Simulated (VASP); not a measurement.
Set up this calculation in VASP 6.6.1, as the native input.

| Quantity | Value |
| --- | --- |
| Task | single point |
| Functional | PBE |
| Potentials or basis | VASP PAW PBE potentials, release 64 (Ho_3, S), 4f in core |
| Cutoff | 500 eV |
| k mesh | 4 × 4 × 3 |
| Occupations | gaussian, width 0.2 eV |
| Spin | no spin polarisation |
| Dipole correction | no |
| Further INCAR settings | ALGO = Normal; EDIFF = 1e-06; NBANDS = 29 |

The structure of Ho4S lies in POSCAR:

```
Ho4S
1.0
    5.3703709008     -0.0000000032      0.0000000000
   -2.6851854476      4.6508776294      0.0000000000
    0.0000000000      0.0000000000      6.1184231203
Ho S
4 1
Direct
    0.3333333333      0.6666666667      0.7431609103
    0.6666666667      0.3333333333      0.7431609103
    0.6666666667      0.3333333333      0.2568390897
    0.3333333333      0.6666666667      0.2568390897
    0.0000000000      0.0000000000      0.5000000000
```

The cell was generated, and may not be a known phase.

These files were run (other wordings do the same):

INCAR

```
SYSTEM = Ho4S
PREC = Accurate
ENCUT = 500
EDIFF = 1E-6
ISMEAR = 0
SIGMA = 0.2
LREAL = .False.
LASPH = .True.
NELM = 200
ALGO = Normal
ISIF = 2
LWAVE = .False.
LCHARG = .True.
GGA = PE
LELF = .True.
LVHAR = .True.
NBANDS = 29
GGA_COMPAT = .False.
LMAXMIX = 6
```

KPOINTS

```
Automatic mesh
0
Gamma
  4 4 3
  0 0 0
```

Potentials or basis: VASP PAW PBE potentials, release 64 (Ho_3, S), 4f in core.

Launch:

```console
$ cat potpaw_PBE.64/Ho_3/POTCAR potpaw_PBE.64/S/POTCAR > POTCAR
$ mpirun -np 1 vasp_std > vasp.out
```

It gave:

* Pressure: 0.4 GPa
* Largest force: 0.021 eV/Å
* Band gap on the k mesh: zero (bands 21 and 22 overlap by 0.40 eV)

Caveat: spin-orbit coupling is left out, which moves the levels of the heavy elements; the 4f electrons are frozen in the core, so they carry no moment and show no levels; the run has no spin polarisation.

Run time: 47 s on 1 thread of Intel(R) Xeon(R) Platinum 8175M CPU @ 2.50GHz (Skylake/Cascade Lake) (shared host), peak memory 0.25 GiB.
